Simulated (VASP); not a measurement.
# Cr (P6_3/mmc) in VASP: further runs

The runs below take Cr through single point, with RPBE.

Program: VASP 6.6.1. These are calculated values, not measurements. Logs are shortened: lines on timing, memory, paths and dates and some standing lists are left out, and cuts for length are marked.

## Step 1: The cell of the first run

The structure is hexagonal, space group P6_3/mmc (No. 194). Conventional cell: a = 2.585 Å, b = 2.585 Å, c = 9.084 Å, α = 90.00°, β = 90.00°, γ = 120.00°. Cr (site symmetry -3m) has 12 Cr at 2.59 to 2.72 Å within 3.4 Å. Within 3.4 Å of Cr (site symmetry -6m2) lie 12 Cr at 2.59 to 2.72 Å.

This isn't the form of Cr at room conditions, which is bcc.

## Step 2: Single point, RPBE (13.14 Å³/atom)

File INCAR:

```
SYSTEM = Cr
ALGO     = Normal         ! electronic algorithm
EDIFF    = 1E-7           ! SCF threshold, eV
ENCUT    = 520            ! plane-wave cutoff, eV
GGA      = RP             ! functional
ISIF     = 2              ! what is computed and relaxed
ISMEAR   = -1             ! smearing method
LASPH    = .True.         ! aspherical terms in the spheres
LCHARG   = .False.        ! write CHGCAR
LREAL    = .False.        ! projectors in reciprocal space
LWAVE    = .False.        ! write WAVECAR
NBANDS   = 32             ! bands
NELM     = 60             ! most SCF steps
PREC     = Accurate       ! precision mode
SIGMA    = 0.1            ! smearing width, eV
```

File KPOINTS:

```
k-points
0
Gamma
  19 19 5
  0 0 0
```

File POSCAR:

```
Cr
1.0
    2.5850124480      0.0000000000      0.0000000000
   -1.2925062240      2.2386864490      0.0000000000
    0.0000000000      0.0000000000      9.0842839165
Cr
4
Direct
    1.0000000000      1.0000000000      1.0000000000
    0.0000000000      0.0000000000      0.5000000000
    0.3333333333      0.6666666667      0.2500000000
    0.6666666667      0.3333333333      0.7500000000
```

Potentials or basis: VASP PAW PBE potentials, release 64 (Cr_pv).

On the command line:

```bash
$ cat potpaw_PBE.64/Cr_pv/POTCAR > POTCAR
$ mpirun -np 1 vasp_std > vasp.out
```

OUTCAR:

```text
SYSTEM = Cr
   EDIFF = 1E-7
   ENCUT = 520
   GGA = RP
   ISIF = 2
   ISMEAR = -1
   LASPH = .True.
   LREAL = .False.
   NELM = 60
   PREC = Accurate

 ion  position               nearest neighbor table
   1  0.000  0.000  0.000-   3 2.72   4 2.72   3 2.72   4 2.72   4 2.72   3 2.72
   2  0.000  0.000  0.500-   3 2.72   4 2.72   3 2.72   4 2.72   4 2.72   3 2.72
   3  0.333  0.667  0.250-   1 2.72   2 2.72   1 2.72   2 2.72   1 2.72   2 2.72
   4  0.667  0.333  0.750-   1 2.72   2 2.72   1 2.72   2 2.72   1 2.72   2 2.72

  LATTYP: Found a hexagonal cell.
 ALAT       =     2.5850124480
 C/A-ratio  =     3.5142128323

  Lattice vectors:

 A1 = (   2.5850124480,   0.0000000000,   0.0000000000)
 A2 = (  -1.2925062240,   2.2386864490,   0.0000000000)
 A3 = (   0.0000000000,   0.0000000000,   9.0842839165)

Analysis of symmetry for initial positions (statically):
=====================================================================
 Subroutine PRICEL returns:
 Original cell was already a primitive cell.

 Routine SETGRP: Setting up the symmetry group for a
 hexagonal supercell.

 Subroutine GETGRP returns: Found 24 space group operations
 (whereof 12 operations were pure point group operations)
 out of a pool of 24 trial point group operations.

The static configuration has the point symmetry D_3d.
 The point group associated with its full space group is D_6h.

Analysis of symmetry for dynamics (positions and initial velocities):
=====================================================================
 Subroutine PRICEL returns:
 Original cell was already a primitive cell.

 Routine SETGRP: Setting up the symmetry group for a
 hexagonal supercell.

 Subroutine GETGRP returns: Found 24 space group operations
 (whereof 12 operations were pure point group operations)
 out of a pool of 24 trial point group operations.

The dynamic configuration has the point symmetry D_3d.
 The point group associated with its full space group is D_6h.

 Subroutine INISYM returns: Found 24 space group operations
 (whereof 12 operations are pure point group operations),
 and found     1 'primitive' translations

----------------------------------------------------------------------------------------

                                     Primitive cell

  volume of cell :      52.5710

  direct lattice vectors                    reciprocal lattice vectors
     2.585012448  0.000000000  0.000000000     0.386845333  0.223345257  0.000000000
    -1.292506224  2.238686449  0.000000000     0.000000000  0.446690514  0.000000000
     0.000000000  0.000000000  9.084283917     0.000000000  0.000000000  0.110080223

  length of vectors
     2.585012448  2.585012448  9.084283917     0.446690514  0.446690514  0.110080223

  position of ions in fractional coordinates (direct lattice)
     0.000000000  0.000000000  0.000000000
     0.000000000  0.000000000  0.500000000
     0.333333333  0.666666667  0.250000000
     0.666666667  0.333333333  0.750000000

  ion indices of the primitive-cell ions
   primitive index   ion index
                 1           1
                 2           2
                 3           3
                 4           4

----------------------------------------------------------------------------------------

 KPOINTS: k-points

Automatic generation of k-mesh.
 Grid dimensions read from file:
 generate k-points for:   19   19    5

 Generating k-lattice:

  Cartesian coordinates                     Fractional coordinates (reciprocal lattice)
     0.020360281  0.011755014  0.000000000     0.052631579  0.000000000  0.000000000
     0.000000000  0.023510027  0.000000000     0.000000000  0.052631579  0.000000000
     0.000000000  0.000000000  0.022016045     0.000000000  0.000000000  0.200000000

  Length of vectors
     0.023510027  0.023510027  0.022016045

  Shift w.r.t. Gamma in fractional coordinates (k-lattice)
     0.000000000  0.000000000  0.000000000

 Subroutine IBZKPT returns following result:
 ===========================================

 Found    120 irreducible k-points:

 Following reciprocal coordinates:
            Coordinates               Weight
  0.000000  0.000000  0.000000      1.000000
  0.052632 -0.000000  0.000000      6.000000
  0.105263 -0.000000  0.000000      6.000000
  0.157895  0.000000  0.000000      6.000000
  0.210526 -0.000000  0.000000      6.000000
  0.263158 -0.000000  0.000000      6.000000
[... 16 lines left out ...]
  0.263158  0.105263  0.000000     12.000000
  0.315789  0.105263  0.000000     12.000000
 [... further k-points ...]
   k-points           NKPTS =    120   k-points in BZ     NKDIM =    120   number of bands    NBANDS=     32
   number of dos      NEDOS =    301   number of ions     NIONS =      4
   total plane-waves  NPLWV =  28000
   dimension x,y,z NGX =    20 NGY =   20 NGZ =   70
   dimension x,y,z NGXF=    40 NGYF=   40 NGZF=  140
   ions per type =               4
   NGX,Y,Z   is equivalent  to a cutoff of  12.86, 12.86, 12.81 a.u.
   NGXF,Y,Z  is equivalent  to a cutoff of  25.72, 25.72, 25.62 a.u.
 SYSTEM =  Cr
   PREC   = accura    normal or accurate (medium, high low for compatibility)
   ISTART =      0    job   : 0-new  1-cont  2-samecut
   ICHARG =      2    charge: 1-file 2-atom 10-const
   ISPIN  =      1    spin polarized calculation?
   LNONCOLLINEAR =      F non collinear calculations
   LSORBIT =      F    spin-orbit coupling
   LASPH  =      T    aspherical Exc in radial PAW
   ENCUT  =  520.0 eV  38.22 Ry    6.18 a.u.   4.81  4.81 16.89*2*pi/ulx,y,z
   NELM   =     60;   NELMIN=  2; NELMDL= -5     # of ELM steps
   EDIFF  = 0.1E-06   stopping-criterion for ELM
   LREAL  =      F    real-space projection
   EDIFFG = 0.1E-05   stopping-criterion for IOM
   NSW    =      0    number of steps for IOM
   IBRION =     -1    ionic relax: 0-MD 1-quasi-New 2-CG
   NFREE  =      0    steps in history (QN), initial steepest desc. (CG)
   ISIF   =      2    stress and relaxation
   ISYM   =      2    0-nonsym 1-usesym 2-fastsym
   POTIM  = 0.5000    time-step for ionic-motion
   TEBEG  =    0.0;   TEEND  =   0.0 temperature during run
   PSTRESS=    0.0 pullay stress
   NELECT =      48.0000    total number of electrons
   NUPDOWN=      -1.0000    fix difference up-down
   EMIN   =  10.00;   EMAX   =-10.00  energy-range for DOS
   EFERMI =   0.00;   METHOD = LEGACY
   ISMEAR =    -1;   SIGMA  =   0.10  broadening in eV -4-tet -1-fermi 0-gaus
   EFERMI_NEDOS =   21; number of points for ismear=-14 and -15
   IALGO  =     38    algorithm
   IMIX   =      4    mixing-type and parameters
     AMIX     =   0.40;   BMIX     =  1.00
     AMIX_MAG =   1.60;   BMIX_MAG =  1.00
  volume/ion in A,a.u.               =      13.14        88.69
  Fermi-wavevector in a.u.,A,eV,Ry     =   1.588204  3.001271 34.319240  2.522393
  Thomas-Fermi vector in A             =   2.687244
   LORBIT       =      0    0 simple, 1 ext, 2 COOP (PROOUT), +10 PAW based schemes
   GGA     = RP    functional components
   LHFCALC =     F    Hartree Fock is set to
   AEXX    =    0.0000 exact exchange contribution
   IVDW    =     0    specifies the selected vdW correction
   LEPSILON=     F    determine dielectric tensor
   LRPA    =     F    only Hartree local field effects (RPA)
 non-spin polarized calculation
  energy-cutoff  :      520.00
  volume of cell :       52.57
 maximum number of plane-waves:      1438
 NGX is ok and might be reduce to    20
   NGX =  9   NGY =  9   NGZ = 33

 number of electron      47.9999998 magnetization

 Free energy of the ion-electron system (eV)
  ---------------------------------------------------
  ext. energy  EPLUGINS =         0.00000000
  ---------------------------------------------------
  free energy    TOTEN  =       -34.32410493 eV

  energy without entropy =      -34.08200056  energy(sigma->0) =      -34.20305275

 E-fermi :   9.2048     XC(G=0): -12.8042

 val. band max:        9.1997908423   @ k =   0.0526  -0.0000   0.0000
 cond. band min:       9.2110717238   @ k =   0.3684  -0.0000   0.2000
 fundamental gap:      0.0112808814
 Fermi energy:         9.2047563027

 k-point     1 :       0.0000    0.0000    0.0000
  band No.  band energies     occupation
      1     -34.0573      2.00000
      2     -33.8169      2.00000
      3     -33.8085      2.00000
      4     -33.5616      2.00000
      5     -33.4627      2.00000
      6     -33.4627      2.00000
[... 24 lines left out ...]
     31      10.5755      0.00000
     32      10.5755      0.00000

 k-point     2 :       0.0526   -0.0000    0.0000
  band No.  band energies     occupation
      1     -34.0519      2.00000
      2     -33.8158      2.00000
      3     -33.8075      2.00000
      4     -33.5624      2.00000
      5     -33.4784      2.00000
      6     -33.4671      2.00000
[... 24 lines left out ...]
     31      10.5834      0.00000
     32      10.6181      0.00000

 k-point     3 :       0.1053   -0.0000    0.0000
  band No.  band energies     occupation
      1     -34.0362      2.00000
      2     -33.8133      2.00000
      3     -33.8054      2.00000
      4     -33.5650      2.00000
      5     -33.5235      2.00000
      6     -33.4991      2.00000
[... 24 lines left out ...]
     31      10.5903      0.00000
     32      10.7303      0.00000

 k-point     4 :       0.1579    0.0000    0.0000
  band No.  band energies     occupation
      1     -34.0114      2.00000
      2     -33.8122      2.00000
      3     -33.8056      2.00000
      4     -33.5920      2.00000
      5     -33.5712      2.00000
      6     -33.5633      2.00000
[... 654 lines left out ...]
     31      10.6535      0.00000
     32      10.9953      0.00000

 k-point    23 :       0.2632    0.1053    0.0000
  band No.  band energies     occupation
      1     -33.9180      2.00000
      2     -33.9178      2.00000
      3     -33.8753      2.00000
      4     -33.8483      2.00000
      5     -33.8318      2.00000
      6     -33.6869      2.00000
[... 24 lines left out ...]
     31      11.0567      0.00000
     32      11.1852      0.00000

 k-point    24 :       0.3158    0.1053    0.0000
  band No.  band energies     occupation
      1     -33.9777      2.00000
      2     -33.9637      2.00000
      3     -33.9155      2.00000
      4     -33.8955      2.00000
      5     -33.8418      2.00000
      6     -33.6983      2.00000
[... 24 lines left out ...]
     31      11.3162      0.00000
     32      11.3426      0.00000

 [... further k-points ...]

------------------------ aborting loop because EDIFF is reached ----------------------------------------

  FORCE on cell =-STRESS in cart. coord.  units (eV):
  Direction    XX          YY          ZZ          XY          YZ          ZX
  --------------------------------------------------------------------------------------
  -------------------------------------------------------------------------------------
  Total       -4.9736438     -4.9736438     -4.5298994      0.0000000      0.0000000      0.0000000
  in kB     -151.5788660   -151.5788660   -138.0551251      0.0000000      0.0000000      0.0000000
  external PRESSURE =    -147.0709524 kB  Pullay stress =       0.0000000 kB

 VOLUME and BASIS-vectors are now :
 -----------------------------------------------------------------------------
  energy-cutoff  :      520.00
  volume of cell :       52.57
      direct lattice vectors                 reciprocal lattice vectors
     2.585012448  0.000000000  0.000000000     0.386845333  0.223345257  0.000000000
    -1.292506224  2.238686449  0.000000000     0.000000000  0.446690514  0.000000000
     0.000000000  0.000000000  9.084283917     0.000000000  0.000000000  0.110080223

 POSITION                                       TOTAL-FORCE (eV/Angst)
 -----------------------------------------------------------------------------------
      0.00000      0.00000      0.00000        -0.000000      0.000000     -0.000000
      0.00000      0.00000      4.54214         0.000000      0.000000     -0.000000
     -0.00000      1.49246      2.27107         0.000000     -0.000000     -0.000000
      1.29251      0.74623      6.81321        -0.000000     -0.000000      0.000000
 -----------------------------------------------------------------------------------
    total drift:                                0.000000     -0.000000      0.000000

  FREE ENERGIE OF THE ION-ELECTRON SYSTEM (eV)
  ---------------------------------------------------
  free  energy   TOTEN  =       -34.3241049341 eV

  energy  without entropy=      -34.0820005585  energy(sigma->0) =      -34.20305275
```

Wall time 1.8 min (1 thread of Intel Xeon 6975P-C (Granite Rapids), shared host); peak memory 0.26 GiB.

What came out:

```yaml
Free_energy: -34.3241 eV
Pressure: -14.7 GPa
Band_gap_on_the_k_mesh: zero (bands 24 and 25 overlap by 1.12 eV)
```

Levels at points of the mesh, in eV from the Fermi level:
```csv
k point,band 22,band 23,band 24,band 25,band 26,band 27
"(0.00, 0.00, 0.00)",-0.30,-0.30,-0.17,-0.15,-0.15,-0.06
```

Caveat: the cell stands under tension; the PAW data sets were made with another functional, which shifts forces and pressure a little; the run has no spin polarisation. Spin polarisation is off, so any magnetic state and its effect on volume and gap are missing.

## Step 3: Single point, RPBE (13.63 Å³/atom)

This run uses another cell than the first one, of 13.63 Å³/atom.

File INCAR:

```
SYSTEM = Cr
  PREC = Accurate
  ENCUT = 520
  EDIFF = 1E-6
  ISMEAR = -1
  SIGMA = 0.1
  LREAL = .FALSE.
  LASPH = .TRUE.
  NELM = 100
  ALGO = Normal
  ISIF = 2
  LWAVE = .FALSE.
  LCHARG = .FALSE.
  GGA = RP
  NBANDS = 32
```

File KPOINTS:

```
regular mesh
0
G
  19 19 5
  0 0 0
```

File POSCAR:

```
Cr
1.0
    2.6165400972      0.0000000000      0.0000000000
   -1.3082700486      2.2659901942      0.0000000000
    0.0000000000      0.0000000000      9.1950787861
Cr
4
Direct
    1.0000000000      1.0000000000      1.0000000000
    0.0000000000      0.0000000000      0.5000000000
    0.3333333333      0.6666666667      0.2500000000
    0.6666666667      0.3333333333      0.7500000000
```

Potentials or basis: VASP PAW PBE potentials, release 64 (Cr_pv).

On the command line:

```bash
$ cat potpaw_PBE.64/Cr_pv/POTCAR > POTCAR
$ mpirun -np 1 vasp_std > vasp.out
```

OUTCAR:

```text
SYSTEM = Cr
   PREC = Accurate
   ENCUT = 520
   EDIFF = 1E-6
   ISMEAR = -1
   LREAL = .FALSE.
   LASPH = .TRUE.
   NELM = 100
   ISIF = 2
   GGA = RP

 ion  position               nearest neighbor table
   1  0.000  0.000  0.000-   3 2.75   4 2.75   4 2.75   3 2.75   4 2.75   3 2.75
   2  0.000  0.000  0.500-   3 2.75   4 2.75   4 2.75   3 2.75   4 2.75   3 2.75
   3  0.333  0.667  0.250-   1 2.75   2 2.75   1 2.75   2 2.75   1 2.75   2 2.75
   4  0.667  0.333  0.750-   1 2.75   2 2.75   1 2.75   2 2.75   1 2.75   2 2.75

  LATTYP: Found a hexagonal cell.
 ALAT       =     2.6165400972
 C/A-ratio  =     3.5142128324

  Lattice vectors:

 A1 = (   2.6165400972,   0.0000000000,   0.0000000000)
 A2 = (  -1.3082700486,   2.2659901942,   0.0000000000)
 A3 = (   0.0000000000,   0.0000000000,   9.1950787861)

Analysis of symmetry for initial positions (statically):
=====================================================================
 Subroutine PRICEL returns:
 Original cell was already a primitive cell.

 Routine SETGRP: Setting up the symmetry group for a
 hexagonal supercell.

 Subroutine GETGRP returns: Found 24 space group operations
 (whereof 12 operations were pure point group operations)
[... 171 lines left out ...]

 val. band max:        8.7574524587   @ k =   0.0526   0.0526   0.4000
 cond. band min:       8.7681607715   @ k =   0.2632   0.2105   0.4000
 fundamental gap:      0.0107083128
 Fermi energy:         8.7585202204

 k-point     1 :       0.0000    0.0000    0.0000
  band No.  band energies     occupation
      1     -34.4891      2.00000
      2     -34.2773      2.00000
      3     -34.2692      2.00000
      4     -34.0521      2.00000
      5     -33.9554      2.00000
      6     -33.9554      2.00000
[... 829 lines left out ...]
     31      10.7623      0.00000
     32      10.7886      0.00000

 [... further k-points ...]

------------------------ aborting loop because EDIFF is reached ----------------------------------------

  FORCE on cell =-STRESS in cart. coord.  units (eV):
  Direction    XX          YY          ZZ          XY          YZ          ZX
  --------------------------------------------------------------------------------------
  -------------------------------------------------------------------------------------
  Total       -6.9541234     -6.9541234     -6.3433861      0.0000000      0.0000000      0.0000000
  in kB     -204.3676253   -204.3676253   -186.4192904      0.0000000      0.0000000      0.0000000
  external PRESSURE =    -198.3848470 kB  Pullay stress =       0.0000000 kB

 VOLUME and BASIS-vectors are now :
 -----------------------------------------------------------------------------
  energy-cutoff  :      520.00
  volume of cell :       54.52
      direct lattice vectors                 reciprocal lattice vectors
     2.616540097  0.000000000  0.000000000     0.382184092  0.220654088  0.000000000
    -1.308270049  2.265990194  0.000000000     0.000000000  0.441308176  0.000000000
     0.000000000  0.000000000  9.195078786     0.000000000  0.000000000  0.108753826

 POSITION                                       TOTAL-FORCE (eV/Angst)
 -----------------------------------------------------------------------------------
      0.00000      0.00000      0.00000        -0.000000      0.000000      0.000000
      0.00000      0.00000      4.59754        -0.000000      0.000000      0.000000
     -0.00000      1.51066      2.29877        -0.000000     -0.000000     -0.000000
      1.30827      0.75533      6.89631         0.000000      0.000000      0.000000
 -----------------------------------------------------------------------------------
    total drift:                                0.000000     -0.000000      0.000000

  FREE ENERGIE OF THE ION-ELECTRON SYSTEM (eV)
  ---------------------------------------------------
  free  energy   TOTEN  =       -34.1136143402 eV

  energy  without entropy=      -33.8604585294  energy(sigma->0) =      -33.98703643
```

OSZICAR:

```text
N       E                     dE             d eps       ncg     rms          rms(c)
DAV:   1     0.593574627252E+03    0.59357E+03   -0.27030E+04  7728   0.182E+03
DAV:   2    -0.972802507608E+01   -0.60330E+03   -0.58456E+03  7776   0.552E+02
DAV:   3    -0.401108597477E+02   -0.30383E+02   -0.28423E+02  9960   0.137E+02
DAV:   4    -0.408610317377E+02   -0.75017E+00   -0.73139E+00  9048   0.209E+01
DAV:   5    -0.408845626884E+02   -0.23531E-01   -0.23512E-01 10160   0.344E+00    0.216E+01
DAV:   6    -0.342859368237E+02    0.65986E+01   -0.52348E+01  8424   0.573E+01    0.436E+00
DAV:   7    -0.343821430561E+02   -0.96206E-01   -0.22985E+00 10192   0.152E+01    0.659E+00
DAV:   8    -0.341442549069E+02    0.23789E+00   -0.97593E-01 10440   0.862E+00    0.224E+00
DAV:   9    -0.341148708292E+02    0.29384E-01   -0.68865E-02 10464   0.247E+00    0.497E-01
DAV:  10    -0.341136213548E+02    0.12495E-02   -0.12929E-02 10720   0.856E-01    0.177E-01
DAV:  11    -0.341136637254E+02   -0.42371E-04   -0.15137E-03  9960   0.335E-01    0.679E-02
DAV:  12    -0.341136266515E+02    0.37074E-04   -0.42360E-04 10216   0.177E-01    0.241E-02
DAV:  13    -0.341136138169E+02    0.12835E-04   -0.37601E-05 10408   0.419E-02    0.470E-03
DAV:  14    -0.341136143402E+02   -0.52330E-06   -0.12976E-06  5440   0.730E-03
   1 F= -.34113614E+02 E0= -.33987036E+02  d E =-.253156E+00
```

It took 87 s on 1 thread of Intel Xeon 6975P-C (Granite Rapids), shared host; peak memory 0.27 GiB.

What came out:

```yaml
Free_energy: -34.1136 eV
Pressure: -19.8 GPa
Band_gap_on_the_k_mesh: zero (bands 24 and 25 overlap by 1.06 eV)
```

Stress tensor (GPa, compression positive):
```
-20.44   0.00   0.00
  0.00 -20.44   0.00
  0.00   0.00 -18.64
```

Caveat: the cell stands under tension; the PAW data sets were made with another functional, which shifts forces and pressure a little; the run has no spin polarisation. Spin polarisation is off, so any magnetic state and its effect on volume and gap are missing.
